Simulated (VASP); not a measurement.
# In3Se (P1) in VASP: single point with PBE

Aim: the single point of In3Se with PBE.

Everything below comes from runs of VASP 6.6.1. Logs are shortened: lines on timing, memory, paths and dates and some standing lists are left out, and cuts for length are marked.

### 1 The cell of the first run

The typed cell holds 8 atoms: a = 5.127 Å, b = 4.473 Å, c = 10.259 Å, α = 94.68°, β = 99.97°, γ = 94.63°.

### 2 Single point, PBE

The input, INCAR:

```
  PREC = Accurate
  ENCUT = 520
  EDIFF = 1E-6
  ISMEAR = 0
  SIGMA = 0.2
  LREAL = False
  LASPH = True
  NELM = 80
  ALGO = Normal
  ISIF = 2
  LWAVE = False
  LCHARG = False
  GGA = PE
  NBANDS = 55
```

The input, KPOINTS:

```
Automatic mesh
0
Gamma
  4 4 2
```

The input, POSCAR:

```
In3Se
1.0
   -5.1029185655      0.4516445239      0.2077733797
    0.1994190839      0.2054007177     -4.4640266580
    0.8979264078    -10.2109827925      0.4087146869
In Se
6 2
Direct
    1.0425708639      0.5002127871      0.7731519094
    1.0455933751      0.5024332408      0.2725017706
    0.5453646175      0.5008121158      1.0220678396
    0.5466485379      0.5005277422      0.5221948424
    0.4908876388      1.0335815978      0.7465562029
    0.4944101061      1.0359968839      0.2462342793
   -0.0823564658      0.9629160827      0.4581935568
   -0.0831186734     -0.0364804501     -0.0409004012
```

Potentials or basis: VASP PAW PBE potentials, release 64 (In_d, Se).

The run is started by

```console
$ cat potpaw_PBE.64/In_d/POTCAR potpaw_PBE.64/Se/POTCAR > POTCAR
$ mpirun -np 1 vasp_std > vasp.out
```

OUTCAR:

```text
PREC = Accurate
   ENCUT = 520
   EDIFF = 1E-6
   ISMEAR = 0
   LREAL = False
   LASPH = True
   NELM = 80
   ISIF = 2
   GGA = PE

 ion  position               nearest neighbor table
   1  0.043  0.500  0.773-   8 2.89   5 3.24   5 3.26   8 3.28   4 3.29   3 3.30   5 3.33   5 3.83
                             3 3.91   4 3.95
   2  0.046  0.502  0.273-   7 2.88   6 3.24   6 3.26   7 3.29   4 3.30   3 3.30   6 3.33   6 3.83
                             4 3.92   3 3.93
   3  0.545  0.501  0.022-   8 2.89   6 3.24   6 3.25   8 3.28   1 3.30   2 3.30   5 3.33   5 3.83
                             1 3.91   2 3.93
   4  0.547  0.501  0.522-   7 2.89   5 3.24   5 3.26   7 3.28   1 3.29   2 3.30   6 3.33   6 3.84
                             2 3.92   1 3.95
   5  0.491  0.034  0.747-   8 2.86   1 3.24   4 3.24   1 3.26   4 3.26   3 3.33   1 3.33   3 3.83
                             1 3.83
   6  0.494  0.036  0.246-   7 2.85   2 3.24   3 3.24   3 3.25   2 3.26   4 3.33   2 3.33   2 3.83
                             4 3.84
   7  0.918  0.963  0.458-   6 2.85   2 2.88   4 2.89   4 3.28   2 3.29
   8  0.917  0.964  0.959-   5 2.86   3 2.89   1 2.89   3 3.28   1 3.28

  LATTYP: Found a triclinic cell.
 ALAT       =     5.1270781581
 B/A-ratio  =     1.3791769759
 C/A-ratio  =     2.1554300620
 COS(alpha) =     0.0116627747
 COS(beta)  =     0.2704873081
 COS(gamma) =     0.7761635142

  Lattice vectors:

 A1 = (   5.1029185655,  -0.4516445239,  -0.2077733797)
 A2 = (   5.3023376494,  -0.2462438062,  -4.6718000377)
 A3 = (   4.0055730738,   9.5539375509,   3.8475385914)

Analysis of symmetry for initial positions (statically):
=====================================================================
 Subroutine PRICEL returns:
 Original cell was already a primitive cell.

 Routine SETGRP: Setting up the symmetry group for a
 triclinic supercell.

 Subroutine GETGRP returns: Found  1 space group operations
 (whereof  1 operations were pure point group operations)
 out of a pool of  2 trial point group operations.

The static configuration has the point symmetry C_1 .

Analysis of symmetry for dynamics (positions and initial velocities):
=====================================================================
 Subroutine PRICEL returns:
 Original cell was already a primitive cell.

 Routine SETGRP: Setting up the symmetry group for a
 triclinic supercell.

 Subroutine GETGRP returns: Found  1 space group operations
 (whereof  1 operations were pure point group operations)
 out of a pool of  2 trial point group operations.

The dynamic configuration has the point symmetry C_1 .

 Subroutine INISYM returns: Found  1 space group operations
 (whereof  1 operations are pure point group operations),
 and found     1 'primitive' translations

----------------------------------------------------------------------------------------

                                     Primitive cell

  volume of cell :     229.8648

  direct lattice vectors                    reciprocal lattice vectors
    -5.102918565  0.451644524  0.207773380    -0.197934409 -0.017792517 -0.009660895
     0.199419084  0.205400718 -4.464026658    -0.010032699 -0.009884955 -0.224916015
     0.897926408-10.210982792  0.408714687    -0.008956701 -0.098919594 -0.004951649

  length of vectors
     5.127078158  4.473197003 10.258532503     0.198967175  0.225356565  0.099447611

  position of ions in fractional coordinates (direct lattice)
     0.042570864  0.500212787  0.773151909
     0.045593375  0.502433241  0.272501771
     0.545364617  0.500812116  0.022067840
     0.546648538  0.500527742  0.522194842
     0.490887639  0.033581598  0.746556203
     0.494410106  0.035996884  0.246234279
     0.917643534  0.962916083  0.458193557
     0.916881327  0.963519550  0.959099599

  ion indices of the primitive-cell ions
   primitive index   ion index
                 1           1
                 2           2
                 3           3
                 4           4
                 5           5
                 6           6
                 7           7
                 8           8

----------------------------------------------------------------------------------------

 KPOINTS: Automatic mesh

Automatic generation of k-mesh.
 Grid dimensions read from file:
 generate k-points for:    4    4    2

 Generating k-lattice:

  Cartesian coordinates                     Fractional coordinates (reciprocal lattice)
    -0.049483602 -0.004448129 -0.002415224     0.250000000  0.000000000 -0.000000000
    -0.002508175 -0.002471239 -0.056229004    -0.000000000  0.250000000  0.000000000
    -0.004478350 -0.049459797 -0.002475824     0.000000000 -0.000000000  0.500000000

  Length of vectors
     0.049741794  0.056339141  0.049723806

  Shift w.r.t. Gamma in fractional coordinates (k-lattice)
     0.000000000  0.000000000  0.000000000

 Subroutine IBZKPT returns following result:
 ===========================================

 Found     20 irreducible k-points:

 Following reciprocal coordinates:
            Coordinates               Weight
  0.000000  0.000000  0.000000      1.000000
  0.250000 -0.000000 -0.000000      2.000000
  0.500000 -0.000000 -0.000000      1.000000
  0.000000  0.250000  0.000000      2.000000
  0.250000  0.250000  0.000000      2.000000
  0.500000  0.250000 -0.000000      2.000000
[... 12 lines left out ...]
  0.250000  0.500000  0.500000      2.000000
  0.500000  0.500000  0.500000      1.000000
   k-points           NKPTS =     20   k-points in BZ     NKDIM =     20   number of bands    NBANDS=     55
   number of dos      NEDOS =    301   number of ions     NIONS =      8
   total plane-waves  NPLWV = 115200
   dimension x,y,z NGX =    40 NGY =   36 NGZ =   80
   dimension x,y,z NGXF=    80 NGYF=   72 NGZF=  160
   ions per type =               6   2
   NGX,Y,Z   is equivalent  to a cutoff of  12.97, 13.38, 12.96 a.u.
   NGXF,Y,Z  is equivalent  to a cutoff of  25.94, 26.76, 25.93 a.u.
 SYSTEM =  unknown system
   PREC   = accura    normal or accurate (medium, high low for compatibility)
   ISTART =      0    job   : 0-new  1-cont  2-samecut
   ICHARG =      2    charge: 1-file 2-atom 10-const
   ISPIN  =      1    spin polarized calculation?
   LNONCOLLINEAR =      F non collinear calculations
   LSORBIT =      F    spin-orbit coupling
   LASPH  =      T    aspherical Exc in radial PAW
   ENCUT  =  520.0 eV  38.22 Ry    6.18 a.u.   9.53  8.32 19.07*2*pi/ulx,y,z
   NELM   =     80;   NELMIN=  2; NELMDL= -5     # of ELM steps
   EDIFF  = 0.1E-05   stopping-criterion for ELM
   LREAL  =      F    real-space projection
   EDIFFG = 0.1E-04   stopping-criterion for IOM
   NSW    =      0    number of steps for IOM
   IBRION =     -1    ionic relax: 0-MD 1-quasi-New 2-CG
   NFREE  =      0    steps in history (QN), initial steepest desc. (CG)
   ISIF   =      2    stress and relaxation
   ISYM   =      2    0-nonsym 1-usesym 2-fastsym
   POTIM  = 0.5000    time-step for ionic-motion
   TEBEG  =    0.0;   TEEND  =   0.0 temperature during run
   PSTRESS=    0.0 pullay stress
   NELECT =      90.0000    total number of electrons
   NUPDOWN=      -1.0000    fix difference up-down
   EMIN   =  10.00;   EMAX   =-10.00  energy-range for DOS
   EFERMI =   0.00;   METHOD = LEGACY
   ISMEAR =     0;   SIGMA  =   0.20  broadening in eV -4-tet -1-fermi 0-gaus
   EFERMI_NEDOS =   21; number of points for ismear=-14 and -15
   IALGO  =     38    algorithm
   IMIX   =      4    mixing-type and parameters
     AMIX     =   0.40;   BMIX     =  1.00
     AMIX_MAG =   1.60;   BMIX_MAG =  1.00
  volume/ion in A,a.u.               =      28.73       193.90
  Fermi-wavevector in a.u.,A,eV,Ry     =   1.197654  2.263239 19.515872  1.434376
  Thomas-Fermi vector in A             =   2.333564
   LORBIT       =      0    0 simple, 1 ext, 2 COOP (PROOUT), +10 PAW based schemes
   GGA     = PE    functional components
   LHFCALC =     F    Hartree Fock is set to
   AEXX    =    0.0000 exact exchange contribution
   IVDW    =     0    specifies the selected vdW correction
   LEPSILON=     F    determine dielectric tensor
   LRPA    =     F    only Hartree local field effects (RPA)
 non-spin polarized calculation
 Gauss-broadening in eV      SIGMA  =   0.20
  energy-cutoff  :      520.00
  volume of cell :      229.86
 maximum number of plane-waves:      6219
 NGX is ok and might be reduce to    40
   NGX = 19   NGY = 17   NGZ = 39

 number of electron      89.9999976 magnetization

 Free energy of the ion-electron system (eV)
  ---------------------------------------------------
  ext. energy  EPLUGINS =         0.00000000
  ---------------------------------------------------
  free energy    TOTEN  =       -23.58924427 eV

  energy without entropy =      -23.55556473  energy(sigma->0) =      -23.57240450

 E-fermi :   5.6234     XC(G=0):  -9.4961

 val. band max:        5.5053624481   @ k =   0.5000  -0.0000  -0.0000
 cond. band min:       5.6857638277   @ k =   0.5000  -0.0000  -0.0000
 fundamental gap:      0.1804013795
 Fermi energy:         5.6234267109

 k-point     1 :       0.0000    0.0000    0.0000
  band No.  band energies     occupation
      1      -9.2313      2.00000
      2      -9.2141      2.00000
      3      -9.1977      2.00000
      4      -9.1565      2.00000
      5      -9.1292      2.00000
      6      -9.1089      2.00000
[... 47 lines left out ...]
     54       9.6992      0.00000
     55       9.9183      0.00000

 k-point     2 :       0.2500   -0.0000   -0.0000
  band No.  band energies     occupation
      1      -9.2114      2.00000
      2      -9.1756      2.00000
      3      -9.1631      2.00000
      4      -9.1237      2.00000
      5      -9.1156      2.00000
      6      -9.1029      2.00000
[... 47 lines left out ...]
     54       9.5539      0.00000
     55       9.6688      0.00000
[... 984 lines left out ...]
     54       9.4486      0.00000
     55       9.7508      0.00000

 k-point    20 :       0.5000    0.5000    0.5000
  band No.  band energies     occupation
      1      -9.1966      2.00000
      2      -9.1949      2.00000
      3      -9.1499      2.00000
      4      -9.1467      2.00000
      5      -9.1068      2.00000
      6      -9.1044      2.00000
[... 47 lines left out ...]
     54      10.4725      0.00000
     55      11.0356      0.00000

------------------------ aborting loop because EDIFF is reached ----------------------------------------

  FORCE on cell =-STRESS in cart. coord.  units (eV):
  Direction    XX          YY          ZZ          XY          YZ          ZX
  --------------------------------------------------------------------------------------
  -------------------------------------------------------------------------------------
  Total        0.2511969      0.2554507     -0.0864213      0.0240025     -0.0305742     -0.0543026
  in kB        1.7508638      1.7805132     -0.6023638      0.1672992     -0.2131047     -0.3784938
  external PRESSURE =       0.9763378 kB  Pullay stress =       0.0000000 kB

 VOLUME and BASIS-vectors are now :
 -----------------------------------------------------------------------------
  energy-cutoff  :      520.00
  volume of cell :      229.86
      direct lattice vectors                 reciprocal lattice vectors
    -5.102918565  0.451644524  0.207773380    -0.197934409 -0.017792517 -0.009660895
     0.199419084  0.205400718 -4.464026658    -0.010032699 -0.009884955 -0.224916015
     0.897926408-10.210982792  0.408714687    -0.008956701 -0.098919594 -0.004951649

 POSITION                                       TOTAL-FORCE (eV/Angst)
 -----------------------------------------------------------------------------------
      0.57675     -7.77267     -1.90812        -0.009523      0.000526     -0.002820
      0.11222     -2.65872     -2.12203        -0.008273      0.010309      0.004059
     -2.66326      0.12384     -2.11331         0.009223     -0.006903     -0.003527
     -2.22080     -4.98242     -1.90736         0.007854     -0.002516     -0.002765
     -1.82791     -7.39447      0.25721         0.004245      0.008218      0.010063
     -2.29466     -2.28360      0.04267         0.014591      0.010840      0.012769
     -4.07921     -4.06637     -3.92055        -0.010401     -0.024365     -0.011928
     -3.62543     -9.18134     -3.71868        -0.007715      0.003892     -0.005851
 -----------------------------------------------------------------------------------
    total drift:                               -0.000952     -0.000825      0.000554

  FREE ENERGIE OF THE ION-ELECTRON SYSTEM (eV)
  ---------------------------------------------------
  free  energy   TOTEN  =       -23.5892442666 eV

  energy  without entropy=      -23.5555647314  energy(sigma->0) =      -23.57240450
```

Run time: 5.6 min. Hardware: 1 thread of AMD EPYC 7R43 (Zen 3), shared host; peak memory 0.4 GiB.

Results:

| Item | Value |
| --- | --- |
| Free energy | -23.5892 eV |
| Pressure | 0.1 GPa |
| Largest force | 0.029 eV/Å |
| Band gap on the k mesh | zero (bands 45 and 46 overlap by 1.83 eV) |

Forces in eV/Å, atoms in the order of the input:
```
In  -0.010  0.001 -0.003
In  -0.008  0.010  0.004
In   0.009 -0.007 -0.004
In   0.008 -0.003 -0.003
In   0.004  0.008  0.010
In   0.015  0.011  0.013
Se  -0.010 -0.024 -0.012
Se  -0.008  0.004 -0.006
```

Stress tensor (GPa, compression positive):
```
 0.18  0.02 -0.04
 0.02  0.18 -0.02
-0.04 -0.02 -0.06
```

Caveat: spin-orbit coupling is left out, which moves the levels of the heavy elements.
